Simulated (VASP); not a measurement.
Set up this calculation in VASP 6.6.1, as the native input.

- Task: single point
- Functional: LDA
- Potentials or basis: VASP PAW LDA potentials, release 64 (Mn_pv, Sn_d, F)
- Cutoff: 520 eV
- k mesh: 4 × 4 × 4
- Occupations: gaussian, width 0.05 eV
- Spin: collinear spin, ferromagnetic start
- Starting moments: [4.97, 0.0, 0.01, 0.01, 0.01, 0.01, 0.01, 0.01] μB
- Hubbard terms: Mn d U = 2.0 eV
- Dipole correction: no
- Further INCAR settings: ALGO = Normal; EDIFF = 1e-06; NBANDS = 48

The structure of MnSnF6 lies in POSCAR:

```
MnSnF6
1.0
    2.7049981200      1.5617313900      4.7119995300
   -2.7049981200      1.5617313900      4.7119995300
    0.0000000000     -3.1234627800      4.7119995300
Mn Sn F
1 1 6
Direct
    0.5000000000      0.5000000000      0.5000000000
    0.0000000000      0.0000000000      0.0000000000
    0.4210000000      0.8090000000      0.0190000000
    0.0190000000      0.4210000000      0.8090000000
    0.8090000000      0.0190000000      0.4210000000
    0.5790000000      0.1910000000      0.9810000000
    0.9810000000      0.5790000000      0.1910000000
    0.1910000000      0.9810000000      0.5790000000
```

The input as run:

INCAR

```
SYSTEM = MnSnF6
PREC = Accurate
ENCUT = 520
EDIFF = 1E-6
ISMEAR = 0
SIGMA = 0.05
LREAL = .FALSE.
LASPH = .TRUE.
NELM = 150
ALGO = Normal
ISIF = 2
LWAVE = .FALSE.
LCHARG = .FALSE.
ISPIN = 2
MAGMOM = 4.97 0 0.01 0.01 0.01 0.01 0.01 0.01
LORBIT = 11
LMAXMIX = 4
LDAU = .TRUE.
LDAUTYPE = 2
LDAUL = 2 -1 -1
LDAUU = 2 0 0
LDAUJ = 0 0 0
LDAUPRINT = 1
NBANDS = 48
```

KPOINTS

```
Automatic mesh
0
G
  4 4 4
  0 0 0
```

Potentials or basis: VASP PAW LDA potentials, release 64 (Mn_pv, Sn_d, F).

The run is started by

```bash
$ cat potpaw_LDA.64/Mn_pv/POTCAR potpaw_LDA.64/Sn_d/POTCAR potpaw_LDA.64/F/POTCAR > POTCAR
$ mpirun -np 1 vasp_std > vasp.out
```

Results of the run:

```json
{"Pressure": "-14.9 GPa", "Largest force": "1.375 eV/Å", "Band gap on the k mesh": "2.82 eV, indirect (least direct gap 2.88 eV)", "Net moment": "5.00 μB per cell", "Site moments": "Mn +4.66; Sn +0.00; F +0.01 μB", "Valence electrons inside the program's atomic spheres": "Mn 10.98; Sn 12.10; F 6.02"}
```

Caveat: spin-orbit coupling is left out, which moves the levels of the heavy elements; a cell with one magnetic atom can't hold antiferromagnetic order, which such compounds often take; forces of over 1 eV/Å act on the atoms, so gaps and moduli don't describe the material at rest.

It took 2 min on 1 thread of Intel(R) Xeon(R) 6975P-C (Granite Rapids) (shared host), peak memory 0.3 GiB.
